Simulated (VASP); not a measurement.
Here is a VASP 6.6.1 calculation.

INCAR

```
SYSTEM = Ru
PREC = Accurate
ENCUT = 600
EDIFF = 1E-8
ISMEAR = -1
SIGMA = 0.05
LREAL = .FALSE.
LASPH = .TRUE.
NELM = 100
ALGO = Fast
ISIF = 3
LWAVE = .FALSE.
LCHARG = .FALSE.
GGA = PS
IBRION = 6
NFREE = 2
POTIM = 0.015
NSW = 1
```

File KPOINTS:

```
Automatic mesh
0
G
  8 8 5
  0 0 0
```

The input POSCAR:

```
Ru
1.0
    2.7058000000      0.0000000000      0.0000000000
   -1.3529000000      2.3432915376      0.0000000000
    0.0000000000      0.0000000000      4.2819000000
Ru
2
Direct
    0.6666666667      0.3333333333      0.7500000000
    0.3333333333      0.6666666667      0.2500000000
```

Potentials or basis: VASP PAW PBE potentials, release 64 (Ru_pv).

Command:

```sh
$ cat potpaw_PBE.64/Ru_pv/POTCAR > POTCAR
$ mpirun -np 1 vasp_std > vasp.out
```

Task: What does it give for the Voigt bulk modulus?

Result: 318 GPa.

Task: What does it give for the highest phonon frequency at Γ?

Result: 266 cm⁻¹.

Clamped-ion elastic tensor (GPa):
```
594 177 163   0   0   0
177 594 163   0   0   0
163 163 665   0   0   0
  0   0   0 203   0   0
  0   0   0   0 203   0
  0   0   0   0   0 208
```

On the elastic constants: the pressures along x, y and z are −6.5, −6.5 and −7.6 GPa, from OUTCAR's first "in kB" line. By the convention of its IBRION = 6 tables, VASP leaves the pressure out of the nine constants of the upper-left block (C11, C12, …, C33). The slopes of stress against strain, which give the moduli and decide stability, include it. So each of those nine had the mean of the pressures along its two axes added, and the others, such as C44, are unchanged. For a stress that isn't hydrostatic this is approximate, and the constants may still be off by about 1.1 GPa. That makes C11 588 GPa in place of 595, and the Voigt bulk modulus 318 GPa in place of 325.

Caveat: the cell is under stress, which shifts elastic constants; the PAW data sets were made with another functional, which shifts forces and pressure a little.

Cost: the PBEsol elastic-constant run behind this (2 atoms in its input) took 6.7 min (wall time) on one MPI rank of Intel Xeon Platinum 8488C (Sapphire Rapids). The host was shared with other jobs, which can slow a run.
